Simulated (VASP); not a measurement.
Set up this calculation in VASP 6.6.1, as the native input.

| Item | Value |
| --- | --- |
| Task | single point |
| Functional | PBE |
| Dispersion | D3(BJ) |
| Potentials or basis | VASP PAW PBE potentials, release 64 (Zn, Se) |
| Cutoff | 400 eV |
| k mesh | 9 × 9 × 1 |
| Occupations | gaussian, width 0.02 eV |
| Spin | no spin polarisation |
| Dipole correction | yes |
| Further INCAR settings | ALGO = Normal; EDIFF = 1e-06; NBANDS = 16; NELMDL = -8 |

The structure of ZnSe lies in POSCAR:

```
ZnSe
1.0
    4.3494404817      0.0000000000      0.0000000000
   -2.1747202409      3.7667259494      0.0000000000
    0.0000000000      0.0000000000     28.0000000000
Zn Se
1 1
Direct
    0.3333333333      0.6666666667      0.5003317090
    0.6666666667      0.3333333333      0.4996682910
```

This cell differs from its parent crystal: biaxial strain +0.070, then relaxed in part.

These files were run (other wordings do the same):

INCAR

```
SYSTEM = ZnSe
PREC = Accurate ; ENCUT = 400
EDIFF = 1E-6 ; ISMEAR = 0
SIGMA = 0.02 ; LREAL = .False.
LASPH = .True. ; NELM = 120
ALGO = Normal ; ISIF = 2
LWAVE = .False. ; LCHARG = .False.
LDIPOL = .True. ; IDIPOL = 3
DIPOL = 0.5 0.5 0.500 ; GGA = PE
IVDW = 12 ; NBANDS = 16
GGA_COMPAT = .False. ; NELMDL = -8
```

KPOINTS

```
regular mesh
0
Gamma
  9 9 1
  0 0 0
```

Potentials or basis: VASP PAW PBE potentials, release 64 (Zn, Se).

Command:

```bash
$ cat potpaw_PBE.64/Zn/POTCAR potpaw_PBE.64/Se/POTCAR > POTCAR
$ mpirun -np 1 vasp_std > vasp.out
```

Results of the run:

The largest force is 0.007 eV/Å and the band gap on the k mesh is 0.76 eV (least direct gap 1.11 eV). The dispersion energy per atom is -0.115 eV.

Caveat: the cell differs from its parent crystal (biaxial strain +0.070, then relaxed in part).

Run time: 2 min on 1 thread of Intel Xeon 8259CL (shared host), peak memory 0.42 GiB.
